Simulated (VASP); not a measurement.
# Mg in VASP: single point with PBE

Aim: the single point of Mg with PBE.

All numbers are computed with VASP 6.6.1; they aren't measurements. Logs are shortened: lines on timing, memory, paths and dates and some standing lists are left out, and cuts for length are marked.

## 1. The cell of the first run

The cell holds a slab with vacuum, 3 atoms: a = 3.200 Å, b = 3.200 Å, c = 21.178 Å, α = 90.00°, β = 90.00°, γ = 120.00°.

## 2. Single point, PBE

Input file INCAR:

```
ALGO = Normal
DIPOL = 0.5 0.5 0.500
EDIFF = 1E-6
EFIELD = -0.1
ENCUT = 520
GGA = PE
GGA_COMPAT = False
IDIPOL = 3
ISIF = 2
ISMEAR = -1
LASPH = True
LCHARG = False
LDIPOL = True
LREAL = False
LWAVE = False
NBANDS = 10
NELM = 120
NELMDL = -8
PREC = Accurate
SIGMA = 0.05
```

Input file KPOINTS:

```
k-points
0
Gamma
  12 12 1
```

Input file POSCAR:

```
Mg
1.0
    3.1998719896      0.0000000000      0.0000000000
   -1.5999359948      2.7711704319      0.0000000000
    0.0000000000      0.0000000000     21.1784000000
Mg
3
Direct
    0.0000000000      0.0000000000      0.3757056535
    0.3333333333      0.6666666667      0.5000000010
    0.0000000000      0.0000000000      0.6242943455
```

Potentials or basis: VASP PAW PBE potentials, release 64 (Mg).

Started as:

```console
$ cat potpaw_PBE.64/Mg/POTCAR > POTCAR
$ mpirun -np 1 vasp_std > vasp.out
```

OUTCAR:

```text
EDIFF = 1E-6
   ENCUT = 520
   GGA = PE
   ISIF = 2
   ISMEAR = -1
   LASPH = True
   LREAL = False
   NELM = 120
   NELMDL = -8
   PREC = Accurate

 ion  position               nearest neighbor table
   1  0.000  0.000  0.376-   2 3.22   2 3.22   2 3.22
   2  0.333  0.667  0.500-   3 3.22   3 3.22   3 3.22   1 3.22   1 3.22   1 3.22
   3  0.000  0.000  0.624-   2 3.22   2 3.22   2 3.22

  LATTYP: Found a hexagonal cell.
 ALAT       =     3.1998719896
 C/A-ratio  =     6.6185147621

  Lattice vectors:

 A1 = (   3.1998719896,   0.0000000000,   0.0000000000)
 A2 = (  -1.5999359948,   2.7711704319,   0.0000000000)
 A3 = (   0.0000000000,   0.0000000000,  21.1784000000)

Analysis of symmetry for initial positions (statically):
=====================================================================
 Subroutine PRICEL returns:
 Original cell was already a primitive cell.

 Routine SETGRP: Setting up the symmetry group for a
 hexagonal supercell.

 Subroutine GETGRP returns: Found 12 space group operations
 (whereof 12 operations were pure point group operations)
 out of a pool of 24 trial point group operations.

The static configuration has the point symmetry D_3h.

Analysis of symmetry for dynamics (positions and initial velocities):
=====================================================================
 An external electric field (EFIELD) may reduce the allowed symmetry operations
 Subroutine PRICEL returns:
 Original cell was already a primitive cell.

 Routine SETGRP: Setting up the symmetry group for a
 hexagonal supercell.

 Subroutine GETGRP returns: Found  6 space group operations
 (whereof  6 operations were pure point group operations)
 out of a pool of 24 trial point group operations.

The dynamic configuration has the point symmetry C_3v.

 Subroutine INISYM returns: Found  6 space group operations
 (whereof  6 operations are pure point group operations),
 and found     1 'primitive' translations

----------------------------------------------------------------------------------------

                                     Primitive cell

  volume of cell :     187.7971

  direct lattice vectors                    reciprocal lattice vectors
     3.199871990  0.000000000  0.000000000     0.312512502  0.180429177  0.000000000
    -1.599935995  2.771170432  0.000000000     0.000000000  0.360858354  0.000000000
     0.000000000  0.000000000 21.178400000     0.000000000  0.000000000  0.047217920

  length of vectors
     3.199871990  3.199871990 21.178400000     0.360858354  0.360858354  0.047217920

  position of ions in fractional coordinates (direct lattice)
     0.000000000  0.000000000  0.375705653
[... 92 lines left out ...]
   IMIX   =      4    mixing-type and parameters
     AMIX     =   0.40;   BMIX     =  1.00
     AMIX_MAG =   1.60;   BMIX_MAG =  1.00
  volume/ion in A,a.u.               =      62.60       422.44
  Fermi-wavevector in a.u.,A,eV,Ry     =   0.519472  0.981660  3.671550  0.269851
  Thomas-Fermi vector in A             =   1.536863
   LORBIT       =      0    0 simple, 1 ext, 2 COOP (PROOUT), +10 PAW based schemes
   GGA     = PE    functional components
   LHFCALC =     F    Hartree Fock is set to
   AEXX    =    0.0000 exact exchange contribution
   IVDW    =     0    specifies the selected vdW correction
   LEPSILON=     F    determine dielectric tensor
   LRPA    =     F    only Hartree local field effects (RPA)
 non-spin polarized calculation
  energy-cutoff  :      520.00
  volume of cell :      187.80
 maximum number of plane-waves:      5112
 NGX is ok and might be reduce to    24

 dipolmoment           0.000000      0.000000      0.000000 electrons x Angstroem

 number of electron       6.0000000 magnetization

 dipolmoment           0.000000      0.000000     -0.044977 electrons x Angstroem

 Free energy of the ion-electron system (eV)
  ---------------------------------------------------
  ext. energy  EPLUGINS =         0.00000000
  ---------------------------------------------------
  free energy    TOTEN  =        -3.88429951 eV

  energy without entropy =       -3.86813197  energy(sigma->0) =       -3.87621574

 E-fermi :  -1.3480     XC(G=0):  -3.9625

 val. band max:       -1.3893278029   @ k =   0.5000   0.0000   0.0000
 cond. band min:      -1.3363784760   @ k =   0.3333   0.2500   0.0000
 fundamental gap:      0.0529493269
 Fermi energy:        -1.3479646496

 k-point     1 :       0.0000    0.0000    0.0000
  band No.  band energies     occupation
      1      -7.7291      2.00000
      2      -6.4643      2.00000
      3      -4.4572      2.00000
      4      -2.2210      2.00000
      5       0.2980      0.00000
      6       1.7805      0.00000
      7       2.2848      0.00000
      8       3.6223      0.00000
      9       3.8308      0.00000
     10       6.2686      0.00000
[... 222 lines left out ...]
 k-point    19 :       0.3333    0.3333    0.0000
  band No.  band energies     occupation
      1      -1.5270      1.94575
      2      -1.4754      1.85497
      3      -1.3226      0.75187
      4      -0.6366      0.00000
      5      -0.3426      0.00000
      6       0.6144      0.00000
      7       1.4465      0.00000
      8       2.2506      0.00000
      9       2.2810      0.00000
     10       3.6359      0.00000

------------------------ aborting loop because EDIFF is reached ----------------------------------------

 vacuum level on the upper side and lower side of the slab       (xc-potential included)         0.427        -0.767

  FORCE on cell =-STRESS in cart. coord.  units (eV):
  Direction    XX          YY          ZZ          XY          YZ          ZX
  --------------------------------------------------------------------------------------
  -------------------------------------------------------------------------------------
  Total       -1.0686167     -1.0686167     -0.0207073      0.0000000     -0.0000000      0.0000000
  in kB       -9.1168237     -9.1168237     -0.1766626      0.0000000     -0.0000000      0.0000000
  external PRESSURE =      -6.1367700 kB  Pullay stress =       0.0000000 kB

 VOLUME and BASIS-vectors are now :
 -----------------------------------------------------------------------------
  energy-cutoff  :      520.00
  volume of cell :      187.80
      direct lattice vectors                 reciprocal lattice vectors
     3.199871990  0.000000000  0.000000000     0.312512502  0.180429177  0.000000000
    -1.599935995  2.771170432  0.000000000     0.000000000  0.360858354  0.000000000
     0.000000000  0.000000000 21.178400000     0.000000000  0.000000000  0.047217920

 POSITION                                       TOTAL-FORCE (eV/Angst)
 -----------------------------------------------------------------------------------
      0.00000      0.00000      7.95684        -0.000000      0.000000      0.003167
     -0.00000      1.84745     10.58920        -0.000000      0.000000     -0.000537
      0.00000      0.00000     13.22156         0.000000     -0.000000     -0.002630
 -----------------------------------------------------------------------------------
    total drift:                               -0.000000      0.000000     -0.000020

  FREE ENERGIE OF THE ION-ELECTRON SYSTEM (eV)
  ---------------------------------------------------
  free  energy   TOTEN  =        -3.8842995075 eV

  energy  without entropy=       -3.8681319739  energy(sigma->0) =       -3.87621574

 vacuum level on the upper side and lower side of the slab         2.955         1.740
```

OSZICAR:

```text
N       E                     dE             d eps       ncg     rms          rms(c)
DAV:   1     0.642138911243E+01    0.64214E+01   -0.17512E+03   380   0.382E+02
DAV:   2    -0.379890076914E+01   -0.10220E+02   -0.97405E+01   560   0.447E+01
DAV:   3    -0.406945308461E+01   -0.27055E+00   -0.26916E+00   470   0.690E+00
[... 15 lines left out ...]
DAV:  19    -0.388428746876E+01   -0.33145E-05   -0.13839E-06   410   0.322E-03    0.670E-04
DAV:  20    -0.388429420349E+01   -0.67347E-05   -0.66010E-07   414   0.225E-03    0.267E-04
DAV:  21    -0.388429598187E+01   -0.17784E-05   -0.14532E-07   358   0.121E-03    0.251E-04
DAV:  22    -0.388429916329E+01   -0.31814E-05   -0.13737E-07   344   0.878E-04    0.946E-05
DAV:  23    -0.388429950746E+01   -0.34417E-06   -0.97428E-09   382   0.343E-04
   1 F= -.38842995E+01 E0= -.38762157E+01  d E =-.161675E-01
```

stdout:

```text
POSCAR found type information on POSCAR Mg
 POSCAR found :  1 types and       3 ions
 scaLAPACK will be used
 LDA part: xc-table for (Slater+PW92), standard interpolation
 POSCAR, INCAR and KPOINTS ok, starting setup
 FFT: planning ... GRIDC
 FFT: planning ... GRID_SOFT
 FFT: planning ... GRID
 WAVECAR not read
 entering main loop
```

Wall time 55 s (1 thread of Intel Xeon 8481C, shared host); peak memory 0.29 GiB.

What came out:

```yaml
Free_energy: -3.8843 eV
Largest_force: 0.003 eV/Å
Band_gap_on_the_k_mesh: zero (bands 3 and 4 overlap by 1.20 eV)
```

Forces on the atoms (eV/Å):
```
Mg   0.000  0.000  0.003
Mg   0.000  0.000 -0.001
Mg   0.000  0.000 -0.003
```

Levels at points of the mesh, in eV from the Fermi level:
```
           k point  band 1  band 2  band 3  band 4  band 5  band 6  band 7
(0.00, 0.00, 0.00)   -6.38   -5.12   -3.11   -0.87    1.65    3.13    3.63
(0.50, 0.00, 0.00)   -1.67   -1.56   -0.65   -0.04    1.53    1.83    3.60
```

The gap in the log of VASP goes by the Fermi energy; the results here count the filled bands.